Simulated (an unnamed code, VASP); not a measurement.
**One calculation of Cs, two programs**

```xyz
1
Lattice="4.2081 2.4296 1.7499 -4.2081 2.4296 1.7499 0.0000 -4.8591 1.7499" Properties=species:S:1:pos:R:3 pbc="T T T"
Cs    0.0000    0.0000    2.6248
```

Alike in both runs: functional PBEsol; k mesh 15 × 15 × 15; occupations gaussian, width 0.1 eV; no spin polarisation.

The unnamed code relaxed the structure, and its values are those at the end. VASP's run is a single point on that final structure, the one shown.

|  | VASP | unnamed code |
| --- | --- | --- |
| version | VASP 6.6.1 | unnamed code |
| potentials or method | VASP PAW PBE potentials, release 64 (Cs_sv) | scalar-relativistic, plane waves, PAW |
| plane-wave cutoff (eV) | 520 | 420 |
| valence electrons in the cell | 9 | 9 |

|  | VASP | unnamed code | unnamed code less VASP |
| --- | --- | --- | --- |
| gap on the k mesh at the Fermi level (eV) | none | none | - |
| pressure (GPa) | 0.0 | 0.0 | +0.02 |

VASP's potentials were made for PBE, not for PBEsol. A gap of «none» marks a metal or a gap that the smearing closes.

Spin-orbit coupling is off throughout.
